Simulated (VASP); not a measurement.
# K3Mg4SiF12 (a cell with a defect) in VASP: single point with PBEsol

Aim: the single point of K3Mg4SiF12 (a cell with a defect) with PBEsol.

Program: VASP 6.6.1. These are calculated values, not measurements. Logs are shortened: lines on timing, memory, paths and dates and some standing lists are left out, and cuts for length are marked.

## (1) The cell of the first run

The cell holds a defect, 40 atoms: a = 7.983 Å, b = 7.983 Å, c = 7.983 Å, α = 90.00°, β = 90.00°, γ = 90.00°.

## (2) Single point, PBEsol

Contents of INCAR:

```
SYSTEM = K3Mg4SiF12
ALGO = Normal
EDIFF = 1E-6
ENCUT = 520
GGA = PS
GGA_COMPAT = .FALSE.
ISIF = 2
ISMEAR = -1
ISYM = -1
LASPH = .TRUE.
LCHARG = .TRUE.
LELF = .TRUE.
LREAL = Auto
LVHAR = .TRUE.
LWAVE = .FALSE.
NBANDS = 149
NELM = 120
PREC = Accurate
SIGMA = 0.05
```

Contents of KPOINTS:

```
explicit points
1
Reciprocal
  0.25000000   0.25000000   0.25000000 1
```

Contents of POSCAR:

```
K3Mg4SiF12
1.0
    7.9825440000      0.0000000000      0.0000000000
    0.0000000000      7.9825440000      0.0000000000
    0.0000000000      0.0000000000      7.9825440000
Si K Mg F
2 6 8 24
Direct
    0.9250080000      0.0211720000      0.9789800000
    0.4390690000      0.4305020000      0.5753750000
    0.9959960000      0.9923560000      0.4779000000
    0.9997540000      0.5213970000      0.0130380000
    0.9922200000      0.5218850000      0.4844610000
    0.5042350000      0.9881350000      0.0109150000
    0.5023020000      0.9789240000      0.4954530000
    0.5012240000      0.5066520000      0.0195810000
    0.2542200000      0.2552340000      0.2422030000
    0.1623840000      0.1796400000      0.8194050000
    0.2512110000      0.7531420000      0.2506790000
    0.2565780000      0.7591880000      0.7490160000
    0.7472770000      0.2510810000      0.2591260000
    0.7696620000      0.2598020000      0.7347900000
    0.7498800000      0.7535150000      0.2472010000
    0.7524390000      0.7393850000      0.7511530000
    0.2660170000      0.2880010000      0.9997420000
    0.3043490000      0.2719290000      0.5025700000
    0.2583340000      0.7398120000      0.9964850000
    0.2403820000      0.7616100000      0.5015650000
    0.7726590000      0.2304800000      0.9930410000
    0.7275710000      0.2406410000      0.5006950000
    0.7284770000      0.7204820000      0.9979040000
    0.7622320000      0.7582380000      0.5051070000
    0.0028120000      0.2479340000      0.2602910000
    0.0066740000      0.2717770000      0.6675230000
    0.0017750000      0.7466770000      0.2543850000
    0.0070060000      0.7534500000      0.7567300000
    0.5031040000      0.2494280000      0.2255900000
    0.5081050000      0.2901940000      0.7366060000
    0.4985590000      0.7552580000      0.2475360000
    0.5057890000      0.7511340000      0.7513020000
    0.2566170000      0.0076650000      0.2547510000
    0.2923770000      0.0014820000      0.7394730000
    0.2417040000      0.5024500000      0.2569950000
    0.2778940000      0.4966000000      0.7154270000
    0.7290520000      0.0033320000      0.2779910000
    0.7682110000      0.0059820000      0.7686010000
    0.7611830000      0.4967740000      0.2437230000
    0.7749210000      0.4967850000      0.7600890000
```

Potentials or basis: VASP PAW PBE potentials, release 64 (Si, K_sv, Mg, F).

Run with:

```bash
$ cat potpaw_PBE.64/Si/POTCAR potpaw_PBE.64/K_sv/POTCAR potpaw_PBE.64/Mg/POTCAR potpaw_PBE.64/F/POTCAR > POTCAR
$ mpirun -np 1 vasp_std > vasp.out
```

OUTCAR:

```text
SYSTEM = K3Mg4SiF12
   EDIFF = 1E-6
   ENCUT = 520
   GGA = PS
   ISIF = 2
   ISMEAR = -1
   ISYM = -1
   LASPH = .TRUE.
   LREAL = Auto
   NELM = 120
   PREC = Accurate

 ion  position               nearest neighbor table
   1  0.925  0.021  0.979-  21 2.07  38 2.10  10 2.61  14 2.99  16 3.20  13 3.22  15 3.33   6 3.38

   2  0.439  0.431  0.575-  18 1.76  36 1.78  30 1.79  14 3.23  12 3.31   9 3.35
   3  0.996  0.992  0.478-  24 2.65  27 2.65  37 2.66  25 2.68  20 2.69  26 2.70  33 2.74  15 3.30
                            11 3.33  13 3.36  10 3.38  14 3.47   9 3.49  12 3.53  16 3.55   5 3.76
   4  1.000  0.521  0.013-  27 2.64  39 2.66  23 2.69  19 2.71  40 2.71  35 2.75  28 2.76  17 2.83
                            15 3.30  11 3.32  16 3.36  10 3.39   9 3.46  12 3.50  13 3.55  14 3.56
   5  0.992  0.522  0.484-  26 2.48  27 2.57  24 2.64  39 2.67  35 2.70  20 2.76  40 2.81  25 2.83
                            28 2.86  15 3.28  11 3.34  16 3.35  14 3.40  13 3.43  12 3.54   9 3.56
   6  0.504  0.988  0.011-  31 2.65  29 2.70  34 2.75  33 2.78  23 2.79  37 2.79  19 2.79  32 2.81
                            15 3.30  11 3.36   1 3.38  12 3.41   9 3.46  13 3.48  10 3.48  16 3.49
   7  0.502  0.979  0.495-  37 2.52  34 2.58  31 2.67  20 2.72  24 2.72  32 2.73  33 2.76  22 2.76
                            18 2.82  12 3.32  15 3.33  11 3.33  16 3.44  13 3.48   9 3.59  14 3.64
   8  0.501  0.507  0.020-  23 2.50  17 2.57  29 2.63  31 2.69  19 2.69  39 2.74  35 2.81  30 2.84
                             9 3.33  15 3.34  11 3.36  13 3.42  16 3.47  12 3.54  14 3.69
   9  0.254  0.255  0.242-  17 1.96  33 1.98  35 1.98  29 1.99  25 2.01  18 2.12   8 3.33   2 3.35
                             6 3.46   4 3.46   3 3.49  10 3.51   5 3.56   7 3.59
  10  0.162  0.180  0.819-  17 1.87  34 1.87  26 1.89   1 2.61  14 3.27   3 3.38   4 3.39   6 3.48
                            12 3.49   9 3.51
  11  0.251  0.753  0.251-  31 1.97  27 1.99  35 2.00  20 2.01  33 2.03  19 2.03   4 3.32   7 3.33
                             3 3.33   5 3.34   8 3.36   6 3.36
  12  0.257  0.759  0.749-  34 1.96  20 1.98  19 1.98  32 1.99  28 1.99  36 2.12   2 3.31   7 3.32
                             6 3.41  10 3.49   4 3.50   3 3.53   5 3.54   8 3.54
  13  0.747  0.251  0.259-  22 1.94  29 1.97  39 1.97  37 1.99  25 2.04  21 2.14   1 3.22   3 3.36
                             8 3.42   5 3.43   6 3.48   7 3.48   4 3.55
  14  0.770  0.260  0.735-  40 1.90  22 1.90  26 1.97  38 2.04  21 2.07  30 2.10   1 2.99   2 3.23
                            10 3.27   5 3.40   3 3.47   4 3.56   7 3.64   8 3.69
  15  0.750  0.754  0.247-  31 2.01  27 2.01  23 2.01  37 2.02  39 2.05  24 2.06   5 3.28   3 3.30
                             4 3.30   6 3.30   7 3.33   1 3.33   8 3.34
  16  0.752  0.739  0.751-  40 1.95  32 1.97  24 1.97  23 1.98  28 2.04  38 2.14   1 3.20   5 3.35
                             4 3.36   7 3.44   8 3.47   6 3.49   3 3.55
  17  0.266  0.288  1.000-  10 1.87   9 1.96   8 2.57   4 2.83
  18  0.304  0.272  0.503-   2 1.76   9 2.12   7 2.82
  19  0.258  0.740  0.996-  12 1.98  11 2.03   8 2.69   4 2.71   6 2.79
  20  0.240  0.762  0.502-  12 1.98  11 2.01   3 2.69   7 2.72   5 2.76
  21  0.773  0.230  0.993-   1 2.07  14 2.07  13 2.14
  22  0.728  0.241  0.501-  14 1.90  13 1.94   7 2.76
  23  0.728  0.720  0.998-  16 1.98  15 2.01   8 2.50   4 2.69   6 2.79
  24  0.762  0.758  0.505-  16 1.97  15 2.06   5 2.64   3 2.65   7 2.72
  25  0.003  0.248  0.260-   9 2.01  13 2.04   3 2.68   5 2.83
  26  0.007  0.272  0.668-  10 1.89  14 1.97   5 2.48   3 2.70
  27  0.002  0.747  0.254-  11 1.99  15 2.01   5 2.57   4 2.64   3 2.65
  28  0.007  0.753  0.757-  12 1.99  16 2.04   4 2.76   5 2.86
  29  0.503  0.249  0.226-  13 1.97   9 1.99   8 2.63   6 2.70
  30  0.508  0.290  0.737-   2 1.79  14 2.10   8 2.84
  31  0.499  0.755  0.248-  11 1.97  15 2.01   6 2.65   7 2.67   8 2.69
  32  0.506  0.751  0.751-  16 1.97  12 1.99   7 2.73   6 2.81
  33  0.257  0.008  0.255-   9 1.98  11 2.03   3 2.74   7 2.76   6 2.78
  34  0.292  0.001  0.739-  10 1.87  12 1.96   7 2.58   6 2.75
  35  0.242  0.502  0.257-   9 1.98  11 2.00   5 2.70   4 2.75   8 2.81
  36  0.278  0.497  0.715-   2 1.78  12 2.12
  37  0.729  0.003  0.278-  13 1.99  15 2.02   7 2.52   3 2.66   6 2.79
  38  0.768  0.006  0.769-  14 2.04   1 2.10  16 2.14
  39  0.761  0.497  0.244-  13 1.97  15 2.05   4 2.66   5 2.67   8 2.74
  40  0.775  0.497  0.760-  14 1.90  16 1.95   4 2.71   5 2.81

IMPORTANT INFORMATION: All symmetrisations will be switched off!
NOSYMM: (Re-)initialisation of all symmetry stuff for point group C_1.

----------------------------------------------------------------------------------------

                                     Primitive cell

  volume of cell :     508.6558

  direct lattice vectors                    reciprocal lattice vectors
     7.982544000  0.000000000  0.000000000     0.125273346  0.000000000  0.000000000
     0.000000000  7.982544000  0.000000000     0.000000000  0.125273346  0.000000000
     0.000000000  0.000000000  7.982544000     0.000000000  0.000000000  0.125273346

  length of vectors
     7.982544000  7.982544000  7.982544000     0.125273346  0.125273346  0.125273346

  position of ions in fractional coordinates (direct lattice)
     0.925008000  0.021172000  0.978980000
     0.439069000  0.430502000  0.575375000
     0.995996000  0.992356000  0.477900000
     0.999754000  0.521397000  0.013038000
     0.992220000  0.521885000  0.484461000
     0.504235000  0.988135000  0.010915000
[... 32 lines left out ...]
     0.761183000  0.496774000  0.243723000
     0.774921000  0.496785000  0.760089000

  ion indices of the primitive-cell ions
   primitive index   ion index
                 1           1
                 2           2
                 3           3
                 4           4
                 5           5
                 6           6
[... 32 lines left out ...]
                39          39
                40          40

----------------------------------------------------------------------------------------

 KPOINTS: explicit points

Read explicit list of k-points.

 Found      1 k-points:

 Following reciprocal coordinates:
            Coordinates               Weight
  0.250000  0.250000  0.250000      1.000000
   k-points           NKPTS =      1   k-points in BZ     NKDIM =      1   number of bands    NBANDS=    149
   number of dos      NEDOS =    301   number of ions     NIONS =     40
   total plane-waves  NPLWV = 216000
   dimension x,y,z NGX =    60 NGY =   60 NGZ =   60
   dimension x,y,z NGXF=   120 NGYF=  120 NGZF=  120
   ions per type =               2   6   8  24
   NGX,Y,Z   is equivalent  to a cutoff of  12.50, 12.50, 12.50 a.u.
   NGXF,Y,Z  is equivalent  to a cutoff of  24.99, 24.99, 24.99 a.u.
 SYSTEM =  K3Mg4SiF12
   PREC   = accura    normal or accurate (medium, high low for compatibility)
   ISTART =      0    job   : 0-new  1-cont  2-samecut
   ICHARG =      2    charge: 1-file 2-atom 10-const
   ISPIN  =      1    spin polarized calculation?
   LNONCOLLINEAR =      F non collinear calculations
   LSORBIT =      F    spin-orbit coupling
   LASPH  =      T    aspherical Exc in radial PAW
   ENCUT  =  520.0 eV  38.22 Ry    6.18 a.u.  14.84 14.84 14.84*2*pi/ulx,y,z
   NELM   =    120;   NELMIN=  2; NELMDL= -5     # of ELM steps
   EDIFF  = 0.1E-05   stopping-criterion for ELM
   LREAL  =      T    real-space projection
   EDIFFG = 0.1E-04   stopping-criterion for IOM
   NSW    =      0    number of steps for IOM
   IBRION =     -1    ionic relax: 0-MD 1-quasi-New 2-CG
   NFREE  =      0    steps in history (QN), initial steepest desc. (CG)
   ISIF   =      2    stress and relaxation
   ISYM   =     -1    0-nonsym 1-usesym 2-fastsym
   POTIM  = 0.5000    time-step for ionic-motion
   TEBEG  =    0.0;   TEEND  =   0.0 temperature during run
   PSTRESS=    0.0 pullay stress
   NELECT =     246.0000    total number of electrons
   NUPDOWN=      -1.0000    fix difference up-down
   EMIN   =  10.00;   EMAX   =-10.00  energy-range for DOS
   EFERMI =   0.00;   METHOD = LEGACY
   ISMEAR =    -1;   SIGMA  =   0.05  broadening in eV -4-tet -1-fermi 0-gaus
   EFERMI_NEDOS =   21; number of points for ismear=-14 and -15
   IALGO  =     38    algorithm
   IMIX   =      4    mixing-type and parameters
     AMIX     =   0.40;   BMIX     =  1.00
     AMIX_MAG =   1.60;   BMIX_MAG =  1.00
  volume/ion in A,a.u.               =      12.72        85.81
  Fermi-wavevector in a.u.,A,eV,Ry     =   1.285026  2.428347 22.467185  1.651292
  Thomas-Fermi vector in A             =   2.417185
   LORBIT       =      0    0 simple, 1 ext, 2 COOP (PROOUT), +10 PAW based schemes
   GGA     = PS    functional components
   LHFCALC =     F    Hartree Fock is set to
   AEXX    =    0.0000 exact exchange contribution
   IVDW    =     0    specifies the selected vdW correction
   LEPSILON=     F    determine dielectric tensor
   LRPA    =     F    only Hartree local field effects (RPA)
 non-spin polarized calculation
  energy-cutoff  :      520.00
  volume of cell :      508.66
 maximum number of plane-waves:     13679
 NGX is ok and might be reduce to    60

 number of electron     246.0000021 magnetization

 Free energy of the ion-electron system (eV)
  ---------------------------------------------------
  ext. energy  EPLUGINS =         0.00000000
  ---------------------------------------------------
  free energy    TOTEN  =      -199.34920810 eV

  energy without entropy =     -199.34920567  energy(sigma->0) =     -199.34920689

 E-fermi :   4.3071     XC(G=0):  -9.8910

 val. band max:        3.6056906689   @ k =   0.2500   0.2500   0.2500
 cond. band min:       5.0086080748   @ k =   0.2500   0.2500   0.2500
 fundamental gap:      1.4029174059
 Fermi energy:         4.3071430234

 k-point     1 :       0.2500    0.2500    0.2500
  band No.  band energies     occupation
      1     -26.9054      2.00000
      2     -26.8437      2.00000
      3     -26.7760      2.00000
      4     -26.5656      2.00000
      5     -26.5510      2.00000
      6     -26.5455      2.00000
[... 127 lines left out ...]
    134       8.9448      0.00000
    135       9.1288      0.00000
 [bands above 135 left out]

------------------------ aborting loop because EDIFF is reached ----------------------------------------

  FORCE on cell =-STRESS in cart. coord.  units (eV):
  Direction    XX          YY          ZZ          XY          YZ          ZX
  --------------------------------------------------------------------------------------
  -------------------------------------------------------------------------------------
  Total        6.0709433      7.4336389      7.7861179      0.9270845     -0.2402111     -0.8014433
  in kB       19.1224175     23.4146722     24.5249199      2.9201553     -0.7566233     -2.5244073
  external PRESSURE =      22.3540032 kB  Pullay stress =       0.0000000 kB

 VOLUME and BASIS-vectors are now :
 -----------------------------------------------------------------------------
  energy-cutoff  :      520.00
  volume of cell :      508.66
      direct lattice vectors                 reciprocal lattice vectors
     7.982544000  0.000000000  0.000000000     0.125273346  0.000000000  0.000000000
     0.000000000  7.982544000  0.000000000     0.000000000  0.125273346  0.000000000
     0.000000000  0.000000000  7.982544000     0.000000000  0.000000000  0.125273346

 POSITION                                       TOTAL-FORCE (eV/Angst)
 -----------------------------------------------------------------------------------
      7.38392      0.16901      7.81475         0.005224     -0.015674      0.022063
      3.50489      3.43650      4.59296         0.089929      0.088498     -0.076620
      7.95058      7.92153      3.81486         0.017415     -0.004564      0.011742
      7.98058      4.16207      0.10408         0.014352     -0.002695     -0.013739
      7.92044      4.16597      3.86723         0.002075     -0.008498      0.016584
      4.02508      7.88783      0.08713        -0.007859      0.023237     -0.003196
[... 32 lines left out ...]
      6.07618      3.96552      1.94553        -0.011780     -0.000398      0.006570
      6.18584      3.96561      6.06744        -0.013441      0.004934     -0.012016
 -----------------------------------------------------------------------------------
    total drift:                                0.009248     -0.003302     -0.002367

  FREE ENERGIE OF THE ION-ELECTRON SYSTEM (eV)
  ---------------------------------------------------
  free  energy   TOTEN  =      -199.3492081008 eV

  energy  without entropy=     -199.3492056729  energy(sigma->0) =     -199.34920689
```

Run time: 2.5 min. Hardware: 1 thread of Intel Xeon Platinum 8259CL at 2.50GHz (Skylake/Cascade Lake), shared host; peak memory 0.51 GiB.

What came out:

| Item | Value |
| --- | --- |
| Free energy | -199.3492 eV |
| Pressure | 2.2 GPa |
| Largest force | 0.148 eV/Å |
| Band gap on the k mesh | 1.40 eV |

Forces on the atoms (eV/Å):
```
Si   0.005 -0.016  0.022
Si   0.090  0.088 -0.077
K    0.017 -0.005  0.012
K    0.014 -0.003 -0.014
K    0.002 -0.008  0.017
K   -0.008  0.023 -0.003
K   -0.013  0.001  0.000
K   -0.013 -0.021  0.002
Mg   0.011 -0.002 -0.001
Mg   0.031  0.023 -0.016
Mg  -0.003 -0.002  0.006
Mg  -0.006 -0.003 -0.005
Mg  -0.014 -0.002 -0.009
Mg  -0.011  0.012  0.013
Mg  -0.003  0.002  0.003
Mg   0.007 -0.006  0.004
F   -0.031 -0.026  0.004
F   -0.057 -0.066 -0.048
F   -0.006  0.013 -0.004
F    0.009 -0.003  0.005
F   -0.006  0.015  0.005
F    0.018  0.000 -0.007
F    0.023  0.026 -0.006
F   -0.014 -0.003  0.003
F    0.003  0.001 -0.008
F   -0.008 -0.025  0.038
F   -0.001  0.017 -0.015
F   -0.005  0.007  0.000
F    0.001 -0.002  0.021
F    0.040 -0.052  0.048
F    0.008 -0.006 -0.002
F    0.011 -0.009  0.001
F   -0.010 -0.002 -0.019
F   -0.028 -0.010  0.021
F    0.009  0.003  0.003
F   -0.055  0.048  0.049
F    0.024 -0.004 -0.032
F   -0.005 -0.009 -0.004
F   -0.012  0.000  0.007
F   -0.013  0.005 -0.012
```

Caveat: the PAW data sets were made with another functional, which shifts forces and pressure a little.
